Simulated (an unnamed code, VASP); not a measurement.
## Two plane-wave programs on SiC

```
Si C
1.0
     3.11617    0.00000    0.00000
    -1.55808    2.69868    0.00000
     0.00000    0.00000   10.20317
Si C
4 4
Direct
  0.00000 0.00000 0.18789
  0.00000 0.00000 0.68789
  0.33333 0.66667 0.43784
  0.66667 0.33333 0.93784
  0.00000 0.00000 0.00046
  0.00000 0.00000 0.50046
  0.33333 0.66667 0.24980
  0.66667 0.33333 0.74980
```

Alike in both runs: task single point; functional SVWN5; k mesh 10 × 10 × 3; occupations fermi-dirac, width 0.05 eV; no spin polarisation.

|  | VASP | unnamed code |
| --- | --- | --- |
| version | VASP 6.6.1 | unnamed code |
| potentials or method | VASP PAW PBE potentials, release 64 (Si, C_h) | unnamed-code PAW |
| plane-wave cutoff (eV) | 1300 | 420 |
| valence electrons in the cell | 32 | 32 |

The unnamed code gave:

| Property | Result |
| --- | --- |
| gap on the k mesh at the Fermi level (eV) | 2.17 |
| least direct gap on the mesh (eV) | 3.28 |
| pressure (GPa) | -11.8 |
| rms of the force components (eV/Å) | 0.005 |

Task: Which values does VASP return?

Result: gap on the k mesh at the Fermi level (eV): 2.17; least direct gap on the mesh (eV): 3.29; pressure (GPa): -10.7; rms of the force components (eV/Å): 0.005.

VASP's potentials were made for PBE, not for SVWN5. Atom by atom the forces differ by 0.001 eV/Å (rms over components). With one functional, cell and mesh, what is left measures potentials, basis and numerics.

Noted on the unnamed code's run: odd divisions of the mesh miss points on the zone boundary, where band edges often lie, so the gap on the mesh can be too wide.

Cost of the runs:

- unnamed code: 2.5 s of wall time on 2 threads of an Arm Neoverse V1, started by `dft run input.yaml --threads 2 --pin off --max-ram 5120MiB --backend cpu --events-out ev --progress --plain --runs-dir out`.

Each time is that of a single run on a host shared with other jobs, which can slow it. A run may also have computed things that aren't shown. The unnamed code was a development build.
